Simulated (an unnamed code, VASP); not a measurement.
Two plane-wave programs on HfS2

POSCAR

```
HfS2
1.0
    3.6302934612      0.0000000000      0.0000000000
   -1.8151467306      3.1439263606      0.0000000000
    0.0000000000      0.0000000000      5.8783536162
Hf S
1 2
Direct
    0.0000000000      0.0000000000      0.0000000000
    0.3333333333      0.6666666667      0.2446282338
    0.6666666667      0.3333333333      0.7553717662
```

Contents of INCAR.step1:

```
PREC = Accurate
ENCUT = 400
EDIFF = 1E-5
ISMEAR = 0
SIGMA = 0.01
LREAL = False
LASPH = True
NELM = 120
ALGO = Normal
ISIF = 2
LWAVE = True
GGA = PE
NBANDS = 18
GGA_COMPAT = False
```

File INCAR.step2:

```
PREC = Accurate
ENCUT = 400
EDIFF = 1E-6
ISMEAR = 0
SIGMA = 0.01
LREAL = False
LASPH = True
NELM = 120
ALGO = Normal
ISIF = 2
LWAVE = False
LCHARG = True
GGA = PE
LHFCALC = True
AEXX = 0.25
PRECFOCK = Normal
LELF = True
LVHAR = True
ISTART = 1
NBANDS = 18
GGA_COMPAT = False
```

The input KPOINTS:

```
regular mesh
0
Gamma
  6 6 4
```

Input for the unnamed code:

```yaml
crystal:
  lattice:
    - [3.6302934612, 0.0, 0.0]
    - [-1.8151467306, 3.1439263606, 0.0]
    - [0.0, 0.0, 5.8783536162]
  atoms:
    - { symbol: Hf, position: [0.0, 0.0, 0.0] }
    - { symbol: S, position: [0.3333333333, 0.6666666667, 0.2446282338] }
    - { symbol: S, position: [0.6666666667, 0.3333333333, 0.7553717662] }
kpoints:
  mp_grid: { grid: [6, 6, 4] }
  band_path:
    path:
      - [0.0, 0.0, 0.0]
      - [0.5, 0.0, 0.0]
      - [0.3333333333, 0.3333333333, 0.0]
      - [0.0, 0.0, 0.5]
      - [0.5, 0.0, 0.5]
      - [0.3333333333, 0.3333333333, 0.5]
      - [-0.083333, 0.002604, 0.002604]
      - [0.0, 0.5, 0.5]
      - [0.0, 0.25, 0.25]
    npoints: 1
hamiltonian:
  xc: pbe0
scf:
  occupations: { method: fixed }
  n_extra_bands: 4
output:
  forces: true
  stress: true
  eigenvalues: true
```

Alike in both runs: task single point; functional PBE0; k mesh 6 × 6 × 4; no spin polarisation.

```csv
,VASP,unnamed code
version,VASP 6.6.1,unnamed code
potentials or method,"VASP PAW PBE potentials, release 64 (Hf_pv, S)","plane waves, PAW"
plane-wave cutoff (eV),400,420
occupations,"gaussian, width 0.01 eV",fixed
valence electrons in the cell,22,38
```

```csv
,VASP,unnamed code,unnamed code less VASP
gap on the k mesh at the Fermi level (eV),2.55,2.56,+0.006
pressure (GPa),-0.1,1.3,+1.38
"traceless stress, the component that is largest in VASP (GPa)",0.43,0.15,-0.271
rms of the force components (eV/Å),0.092,0.026,-0.0658
```

Atom by atom the forces differ by 0.066 eV/Å (rms over components). VASP's potentials hold 22 valence electrons a cell and the unnamed code's 38, so a difference there can come from the potentials and not from the codes. The unnamed code's warnings: stress exchange threshold loose, stress scf threshold loose.

Spin-orbit coupling is off throughout.

Time and hardware:

|  | unnamed code | VASP |
| --- | --- | --- |
| wall time | 39 s | not given |
| run on | 4 threads | 1 core |
| processor | Intel Xeon Platinum 8488C (Sapphire Rapids) | virtual AMD Turin |
| launch command | `dft run input.yaml --threads 4 --pin off --max-ram 7372MiB --backend cpu --events-out ev --progress --plain --runs-dir out` | `mpirun -np 1 vasp_std > vasp.out` |

Each time is that of a single run on a host shared with other jobs, which can slow it. A run may also have computed things that aren't shown. The unnamed code was a development build.
